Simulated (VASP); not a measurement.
# CoO (P1) in VASP: single point with PBEsol

Aim: the single point of CoO with PBEsol.

Everything below comes from runs of VASP 6.6.1. Logs are shortened: lines on timing, memory, paths and dates and some standing lists are left out, and cuts for length are marked.

## Step 1: The cell of the first run

The typed cell holds 2 atoms: a = 2.947 Å, b = 2.947 Å, c = 2.947 Å, α = 119.99°, β = 119.99°, γ = 90.01°.

## Step 2: Single point, PBEsol, collinear spin, ferromagnetic start (atom 2 moved 0.45 Å)

INCAR reads:

```
SYSTEM = CoO
PREC = Accurate
ENCUT = 520
EDIFF = 1E-6
ISMEAR = 0
SIGMA = 0.15
LREAL = .False.
LASPH = .True.
NELM = 150
ALGO = Normal
ISIF = 2
LWAVE = .False.
LCHARG = .False.
ISPIN = 2
MAGMOM = 2.57 0.32
LORBIT = 11
LMAXMIX = 4
GGA = PS
NBANDS = 18
KPAR = 2
```

KPOINTS reads:

```
regular mesh
0
Gamma
  16 16 16
  0 0 0
```

POSCAR reads:

```
CoO
1.0
   -1.4734932815      1.4734932815      2.0833044356
    1.4734932815     -1.4734932815      2.0833044356
    1.4734932815      1.4734932815     -2.0833044356
Co O
1 1
Direct
    0.0302440758     -0.0227640951      0.0701574191
    0.4697559242      0.5227640951     -0.0701574191
```

Potentials or basis: VASP PAW PBE potentials, release 64 (Co, O).

Command:

```bash
$ cat potpaw_PBE.64/Co/POTCAR potpaw_PBE.64/O/POTCAR > POTCAR
$ mpirun -np 2 vasp_std > vasp.out
```

OUTCAR:

```text
SYSTEM = CoO
   PREC = Accurate
   ENCUT = 520
   EDIFF = 1E-6
   ISMEAR = 0
   LREAL = .False.
   LASPH = .True.
   NELM = 150
   ISIF = 2
   ISPIN = 2
   LORBIT = 11
   GGA = PS

 ion  position               nearest neighbor table
   1  0.030  0.977  0.070-   2 1.82   2 1.86   2 1.90   2 2.34   2 2.37   2 2.40
   2  0.470  0.523  0.930-   1 1.82   1 1.86   1 1.90   1 2.34   1 2.37   1 2.40

  LATTYP: Found a body centered tetragonal cell.
 ALAT       =     2.9469865630
 C/A-ratio  =     1.4138540445

  Lattice vectors:

 A1 = (  -1.4734932815,   1.4734932815,   2.0833044356)
 A2 = (   1.4734932815,  -1.4734932815,   2.0833044356)
 A3 = (   1.4734932815,   1.4734932815,  -2.0833044356)

Analysis of symmetry for initial positions (statically):
=====================================================================
 Subroutine PRICEL returns:
 Original cell was already a primitive cell.

 Routine SETGRP: Setting up the symmetry group for a
 body centered tetragonal supercell.

 Subroutine GETGRP returns: Found  1 space group operations
 (whereof  1 operations were pure point group operations)
 out of a pool of 16 trial point group operations.

The static configuration has the point symmetry C_1 .

Analysis of symmetry for dynamics (positions and initial velocities):
=====================================================================
 Subroutine PRICEL returns:
 Original cell was already a primitive cell.

 Routine SETGRP: Setting up the symmetry group for a
 body centered tetragonal supercell.

 Subroutine GETGRP returns: Found  1 space group operations
 (whereof  1 operations were pure point group operations)
 out of a pool of 16 trial point group operations.

The dynamic configuration has the point symmetry C_1 .

Analysis of structural, dynamic, and magnetic symmetry:
=====================================================================
 Subroutine PRICEL returns:
 Original cell was already a primitive cell.

 Routine SETGRP: Setting up the symmetry group for a
 body centered tetragonal supercell.

 Subroutine GETGRP returns: Found  1 space group operations
 (whereof  1 operations were pure point group operations)
 out of a pool of 16 trial point group operations.

The overall configuration has the point symmetry C_1 .

 Subroutine INISYM returns: Found  1 space group operations
 (whereof  1 operations are pure point group operations),
 and found     1 'primitive' translations

----------------------------------------------------------------------------------------

                                     Primitive cell

  volume of cell :      18.0929

  direct lattice vectors                    reciprocal lattice vectors
    -1.473493281  1.473493281  2.083304436     0.000000000  0.339329677  0.240003329
     1.473493281 -1.473493281  2.083304436     0.339329677  0.000000000  0.240003329
     1.473493281  1.473493281 -2.083304436     0.339329677  0.339329677  0.000000000

  length of vectors
     2.946611999  2.946611999  2.946611999     0.415627511  0.415627511  0.479884632

  position of ions in fractional coordinates (direct lattice)
     0.030244076  0.977235905  0.070157419
     0.469755924  0.522764095  0.929842581

  ion indices of the primitive-cell ions
   primitive index   ion index
                 1           1
                 2           2

----------------------------------------------------------------------------------------

 KPOINTS: regular mesh

Automatic generation of k-mesh.
 Grid dimensions read from file:
 generate k-points for:   16   16   16

 Generating k-lattice:

  Cartesian coordinates                     Fractional coordinates (reciprocal lattice)
     0.000000000  0.021208105  0.015000208     0.062500000 -0.000000000  0.000000000
     0.021208105  0.000000000  0.015000208    -0.000000000  0.062500000  0.000000000
     0.021208105  0.021208105  0.000000000     0.000000000  0.000000000  0.062500000

  Length of vectors
     0.025976719  0.025976719  0.029992790

  Shift w.r.t. Gamma in fractional coordinates (k-lattice)
     0.000000000  0.000000000  0.000000000

 Subroutine IBZKPT returns following result:
 ===========================================

 Found   2052 irreducible k-points:

 Following reciprocal coordinates:
            Coordinates               Weight
  0.000000  0.000000  0.000000      1.000000
  0.062500 -0.000000  0.000000      2.000000
 -0.000000  0.062500  0.000000      2.000000
 -0.000000  0.062500 -0.062500      2.000000
  0.062500 -0.000000 -0.062500      2.000000
  0.125000 -0.000000  0.000000      2.000000
[... 16 lines left out ...]
 -0.000000  0.375000  0.000000      2.000000
 -0.000000  0.375000 -0.375000      2.000000
 [... further k-points ...]
   k-points           NKPTS =   2052   k-points in BZ     NKDIM =   2052   number of bands    NBANDS=     18
   number of dos      NEDOS =    301   number of ions     NIONS =      2
   total plane-waves  NPLWV =  13824
   dimension x,y,z NGX =    24 NGY =   24 NGZ =   24
   dimension x,y,z NGXF=    48 NGYF=   48 NGZF=   48
   ions per type =               1   1
   NGX,Y,Z   is equivalent  to a cutoff of  13.54, 13.54, 13.54 a.u.
   NGXF,Y,Z  is equivalent  to a cutoff of  27.08, 27.08, 27.08 a.u.
 SYSTEM =  CoO
   PREC   = accura    normal or accurate (medium, high low for compatibility)
   ISTART =      0    job   : 0-new  1-cont  2-samecut
   ICHARG =      2    charge: 1-file 2-atom 10-const
   ISPIN  =      2    spin polarized calculation?
   LNONCOLLINEAR =      F non collinear calculations
   LSORBIT =      F    spin-orbit coupling
   LASPH  =      T    aspherical Exc in radial PAW
   ENCUT  =  520.0 eV  38.22 Ry    6.18 a.u.   5.48  5.48  5.48*2*pi/ulx,y,z
   NELM   =    150;   NELMIN=  2; NELMDL= -5     # of ELM steps
   EDIFF  = 0.1E-05   stopping-criterion for ELM
   LREAL  =      F    real-space projection
   EDIFFG = 0.1E-04   stopping-criterion for IOM
   NSW    =      0    number of steps for IOM
   IBRION =     -1    ionic relax: 0-MD 1-quasi-New 2-CG
   NFREE  =      0    steps in history (QN), initial steepest desc. (CG)
   ISIF   =      2    stress and relaxation
   ISYM   =      2    0-nonsym 1-usesym 2-fastsym
   POTIM  = 0.5000    time-step for ionic-motion
   TEBEG  =    0.0;   TEEND  =   0.0 temperature during run
   PSTRESS=    0.0 pullay stress
   NELECT =      15.0000    total number of electrons
   NUPDOWN=      -1.0000    fix difference up-down
   EMIN   =  10.00;   EMAX   =-10.00  energy-range for DOS
   EFERMI =   0.00;   METHOD = LEGACY
   ISMEAR =     0;   SIGMA  =   0.15  broadening in eV -4-tet -1-fermi 0-gaus
   EFERMI_NEDOS =   21; number of points for ismear=-14 and -15
   IALGO  =     38    algorithm
   IMIX   =      4    mixing-type and parameters
     AMIX     =   0.40;   BMIX     =  1.00
     AMIX_MAG =   1.60;   BMIX_MAG =  1.00
  volume/ion in A,a.u.               =       9.05        61.05
  Fermi-wavevector in a.u.,A,eV,Ry     =   1.537926  2.906260 32.180742  2.365218
  Thomas-Fermi vector in A             =   2.644367
   LORBIT       =     11    0 simple, 1 ext, 2 COOP (PROOUT), +10 PAW based schemes
   GGA     = PS    functional components
   LHFCALC =     F    Hartree Fock is set to
   AEXX    =    0.0000 exact exchange contribution
   IVDW    =     0    specifies the selected vdW correction
   LEPSILON=     F    determine dielectric tensor
   LRPA    =     F    only Hartree local field effects (RPA)
 spin polarized calculation
 Gauss-broadening in eV      SIGMA  =   0.15
  energy-cutoff  :      520.00
  volume of cell :       18.09
 maximum number of plane-waves:       531
 NGX is ok and might be reduce to    24

 number of electron      15.0000000 magnetization       2.5681692

 Free energy of the ion-electron system (eV)
  ---------------------------------------------------
  ext. energy  EPLUGINS =         0.00000000
  ---------------------------------------------------
  free energy    TOTEN  =       -13.78378692 eV

  energy without entropy =      -13.75532653  energy(sigma->0) =      -13.76955672

 E-fermi :   8.8375     XC(G=0): -12.9793

 val. band max:        8.8373690417   @ k =  -0.4375   0.0625  -0.0000
 cond. band min:       8.8375944472   @ k =  -0.3750  -0.2500  -0.3750
 fundamental gap:      0.0002254056
 Fermi energy:         8.8375092889

 spin component 1

 k-point     1 :       0.0000    0.0000    0.0000
  band No.  band energies     occupation
      1     -12.4001      1.00000
      2       2.8305      1.00000
      3       2.9707      1.00000
      4       3.5498      1.00000
      5       5.8015      1.00000
      6       5.8862      1.00000
[... 10 lines left out ...]
     17      32.1678      0.00000
     18      33.2389      0.00000

 k-point     2 :       0.0625   -0.0000    0.0000
  band No.  band energies     occupation
      1     -12.3568      1.00000
      2       2.6650      1.00000
      3       2.9170      1.00000
      4       3.6431      1.00000
      5       5.7888      1.00000
      6       5.8687      1.00000
[... 10 lines left out ...]
     17      32.3057      0.00000
     18      34.3275      0.00000

 k-point     3 :      -0.0000    0.0625    0.0000
  band No.  band energies     occupation
      1     -12.3567      1.00000
      2       2.6430      1.00000
      3       2.9530      1.00000
      4       3.6356      1.00000
      5       5.7841      1.00000
      6       5.8671      1.00000
[... 412 lines left out ...]
 k-point    23 :      -0.0000    0.3750    0.0000
  band No.  band energies     occupation
      1     -11.3238      1.00000
      2       0.1907      1.00000
      3       2.3914      1.00000
      4       3.3287      1.00000
      5       5.7943      1.00000
      6       6.3101      1.00000
[... 10 lines left out ...]
     17      36.3728      0.00000
     18      38.5155      0.00000

 k-point    24 :      -0.0000    0.3750   -0.3750
  band No.  band energies     occupation
      1     -11.3288      1.00000
      2       0.4013      1.00000
      3       1.7556      1.00000
      4       1.8929      1.00000
      5       6.5365      1.00000
      6       6.5967      1.00000
[... 10 lines left out ...]
     17      37.2561      0.00000
     18      39.7321      0.00000

 [... further k-points ...]

 Fermi energy:         8.8375092889

 spin component 2

 k-point     1 :       0.0000    0.0000    0.0000
  band No.  band energies     occupation
      1     -11.9105      1.00000
      2       3.8618      1.00000
      3       3.9877      1.00000
      4       4.5963      1.00000
      5       7.6075      1.00000
      6       7.7820      1.00000
[... 10 lines left out ...]
     17      33.0289      0.00000
     18      33.8496      0.00000

 k-point     2 :       0.0625   -0.0000    0.0000
  band No.  band energies     occupation
      1     -11.8662      1.00000
      2       3.6589      1.00000
      3       3.9335      1.00000
      4       4.6746      1.00000
      5       7.5992      1.00000
      6       7.7621      1.00000
[... 10 lines left out ...]
     17      32.9550      0.00000
     18      35.0209      0.00000

 k-point     3 :      -0.0000    0.0625    0.0000
  band No.  band energies     occupation
      1     -11.8661      1.00000
      2       3.6372      1.00000
      3       3.9671      1.00000
      4       4.6684      1.00000
      5       7.5930      1.00000
      6       7.7622      1.00000
[... 412 lines left out ...]
 k-point    23 :      -0.0000    0.3750    0.0000
  band No.  band energies     occupation
      1     -10.8024      1.00000
      2       0.7570      1.00000
      3       3.4133      1.00000
      4       4.3548      1.00000
      5       7.7485      1.00000
      6       8.1964      1.00000
[... 10 lines left out ...]
     17      36.9118      0.00000
     18      39.0366      0.00000

 k-point    24 :      -0.0000    0.3750   -0.3750
  band No.  band energies     occupation
      1     -10.8145      1.00000
      2       1.0339      1.00000
      3       2.8091      1.00000
      4       2.9566      1.00000
      5       8.4535      0.99985
      6       8.5311      0.99807
[... 10 lines left out ...]
     17      37.6653      0.00000
     18      40.2818      0.00000

 [... further k-points ...]
[... 5 lines left out ...]
  --------------------------------------------------------------------------------------
  -------------------------------------------------------------------------------------
  Total        2.5194124      1.1028554      1.8254188      0.7385825      1.0385292      0.2009154
  in kB      223.1006334     97.6607635    161.6456634     65.4034373     91.9645086     17.7915872
  external PRESSURE =     160.8023534 kB  Pullay stress =       0.0000000 kB

 VOLUME and BASIS-vectors are now :
 -----------------------------------------------------------------------------
  energy-cutoff  :      520.00
  volume of cell :       18.09
      direct lattice vectors                 reciprocal lattice vectors
    -1.473493281  1.473493281  2.083304436     0.000000000  0.339329677  0.240003329
     1.473493281 -1.473493281  2.083304436     0.339329677  0.000000000  0.240003329
     1.473493281  1.473493281 -2.083304436     0.339329677  0.339329677  0.000000000

 POSITION                                       TOTAL-FORCE (eV/Angst)
 -----------------------------------------------------------------------------------
      1.49876     -1.29201      1.95273        -0.637684     -0.926725      0.642263
      1.44822      1.29201      0.13058         0.637684      0.926725     -0.642263
 -----------------------------------------------------------------------------------
    total drift:                               -0.000181      0.000354     -0.000260

  FREE ENERGIE OF THE ION-ELECTRON SYSTEM (eV)
  ---------------------------------------------------
  free  energy   TOTEN  =       -13.7837869161 eV

  energy  without entropy=      -13.7553265311  energy(sigma->0) =      -13.76955672

 total charge

# of ion       s       p       d       tot
------------------------------------------
    1        0.372   0.500   7.318   8.190
    2        1.559   3.452   0.000   5.010
--------------------------------------------------
tot          1.931   3.952   7.318  13.201

 magnetization (x)

# of ion       s       p       d       tot
------------------------------------------
    1        0.018   0.044   2.155   2.218
    2        0.027   0.251   0.000   0.278
--------------------------------------------------
tot          0.045   0.296   2.155   2.496
```

Wall time 5.3 min (2 MPI ranks of Intel Xeon 6975P-C (Granite Rapids), shared host); peak memory 1 GiB.

Results:

| Quantity | Value |
| --- | --- |
| Free energy | -13.7838 eV |
| Pressure | 16.1 GPa |
| Largest force | 1.295 eV/Å |
| Net moment | 2.57 μB per cell |
| Site moments | Co +2.22; O +0.28 μB |
| Valence electrons inside the program's atomic spheres | Co 8.19; O 5.01 |

Forces in eV/Å, atoms in the order of the input:
```
Co  -0.638 -0.927  0.642
O    0.638  0.927 -0.642
```

Levels at points of the mesh, in eV from the Fermi level:
Spin up:
| k point | band 7 | band 8 | band 9 | band 10 | band 11 | band 12 |
| --- | --- | --- | --- | --- | --- | --- |
| (0.00, 0.00, 0.00) | -1.26 | -0.79 | -0.68 | 1.00 | 15.83 | 17.97 |
| (0.50, 0.00, 0.00) | -1.78 | -0.96 | 0.06 | 5.89 | 9.07 | 14.50 |
| (0.00, 0.50, 0.00) | -1.76 | -1.01 | -0.05 | 5.91 | 9.07 | 14.52 |
| (0.00, 0.50, 0.50) | -1.62 | 0.78 | 0.89 | 5.41 | 8.73 | 13.78 |
| (0.50, 0.00, 0.50) | -1.78 | -0.85 | 0.20 | 5.87 | 9.06 | 14.52 |
| (0.50, 0.50, 0.00) | -1.89 | -1.79 | -1.68 | 5.30 | 10.31 | 11.00 |
| (0.00, 0.00, 0.50) | -1.98 | -1.85 | -1.80 | 5.23 | 10.63 | 11.11 |
| (0.50, 0.50, 0.50) | -1.92 | -1.84 | -1.76 | 5.26 | 10.48 | 11.03 |
Spin down:
```tsv
k point	band 2	band 3	band 4	band 5	band 6	band 7	band 8	band 9	band 10	band 11
(0.00, 0.00, 0.00)	-4.98	-4.85	-4.24	-1.23	-1.06	0.32	1.18	1.35	1.74	15.94
(0.50, 0.00, 0.00)	-8.52	-5.63	-4.64	-0.67	-0.45	0.25	0.90	2.23	6.57	9.88
(0.00, 0.50, 0.00)	-8.52	-5.53	-4.64	-0.71	-0.44	0.26	0.83	2.11	6.60	9.87
(0.00, 0.50, 0.50)	-8.32	-6.18	-6.03	-0.22	-0.15	0.47	2.92	3.04	5.82	9.56
(0.50, 0.00, 0.50)	-8.51	-5.76	-4.68	-0.59	-0.47	0.24	1.03	2.37	6.53	9.87
(0.50, 0.50, 0.00)	-7.26	-5.67	-5.37	-0.83	0.05	0.17	0.58	0.77	6.06	10.96
(0.00, 0.00, 0.50)	-7.26	-5.49	-5.14	-1.17	0.04	0.12	0.51	0.62	5.94	11.33
(0.50, 0.50, 0.50)	-7.26	-5.58	-5.24	-1.01	0.04	0.15	0.54	0.70	5.98	11.16
```

Caveat: the cell differs from its parent crystal (atom 2 moved 0.45 Å); the stress differs along the axes, from 10 to 22 GPa; the PAW data sets were made with another functional, which shifts forces and pressure a little; a cell with one magnetic atom can't hold antiferromagnetic order, which such compounds often take; semilocal functionals often make such compounds metallic where correlation or magnetic order opens a gap, which also shifts bond lengths.
